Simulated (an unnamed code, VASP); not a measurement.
# BaO in VASP and in the unnamed code

File INCAR:

```
ALGO     = Normal         # electronic algorithm
EDIFF    = 1E-6           # SCF threshold, eV
ENCUT    = 600            # plane-wave cutoff, eV
GGA      = PS             # functional
GGA_COMPAT= F            
ISIF     = 2              # what is computed and relaxed
ISMEAR   = -1             # smearing method
LASPH    = T              # aspherical terms in the spheres
LCHARG   = F              # write CHGCAR
LORBIT   = 11             # projections on sites
LORBMOM  = T            
LREAL    = F              # projectors in reciprocal space
LSORBIT  = T              # spin-orbit coupling
LWAVE    = F              # write WAVECAR
MAGMOM   = 0 0 0 0 0 0    # initial moments
NBANDS   = 28             # bands
NELM     = 200            # most SCF steps
PREC     = Accurate       # precision mode
SIGMA    = 0.05           # smearing width, eV
```

Contents of KPOINTS:

```
k-points
0
Gamma
  6 6 6
```

POSCAR

```
BaO
1.0
    0.0000000000      2.7500000000      2.7500000000
    2.7500000000      0.0000000000      2.7500000000
    2.7500000000      2.7500000000      0.0000000000
Ba O
1 1
Direct
    0.0000000000      0.0000000000      0.0000000000
    0.5000000000      0.5000000000      0.5000000000
```

The input input.yaml:

```yaml
crystal:
  lattice:
    - [0.0, 2.75, 2.75]
    - [2.75, 0.0, 2.75]
    - [2.75, 2.75, 0.0]
  atoms:
    - { symbol: Ba, position: [0.0, 0.0, 0.0] }
    - { symbol: O, position: [0.5, 0.5, 0.5] }
kpoints:
  mp_grid: { grid: [6, 6, 6] }
  band_path:
    path:
      - [0.0, 0.0, 0.0]
      - [0.5, 0.0, 0.5]
      - [0.5, 0.25, 0.75]
      - [0.375, 0.375, 0.75]
      - [0.0, 0.0, 0.0]
      - [0.5, 0.5, 0.5]
      - [0.625, 0.25, 0.625]
      - [0.5, 0.25, 0.75]
    npoints: 12
scf:
  occupations: { method: fermi_dirac, width: 0.05 }
hamiltonian:
  xc: pbesol
  pseudopotentials: { kind: all_electron, lapw: { basis_error: 0.001 } }
magnetization:
  noncollinear: true
  spin_orbit: true
output:
  forces: true
  stress: true
  eigenvalues: true
```

Alike in both runs: functional PBEsol; k mesh 6 × 6 × 6; occupations fermi-dirac, width 0.05 eV; non-collinear spin, spin-orbit coupling.

```csv
,VASP,unnamed code
version,VASP 6.6.1,unnamed code
potentials or method,"VASP PAW PBE potentials, release 64 (Ba_sv, O), cutoff 600 eV","all-electron LAPW, relativistic spinors"
task,single point,band structure
```

The unnamed code gave:

```
pressure (GPa)           : -0.4
net moment per atom (μB) : 0.00
```

Q: Which values does VASP return?

A: Pressure (GPa): 1.4; net moment per atom (μB): 0.00.

VASP's potentials were made for PBE, not for PBEsol. The unnamed code ran all-electron here, and VASP with PAW potentials.

Run times:

- unnamed code: 59 s of wall time on 1 thread of an Arm Neoverse V1, started by `dft run input.yaml --threads 1 --pin off --max-ram 3072MiB --backend cpu --events-out ev --progress --plain --runs-dir out`.

Each time is that of a single run on a shared host, so it is rough. A run may also have computed things that aren't shown. The unnamed code was a development build. These times show the scale of the cost.
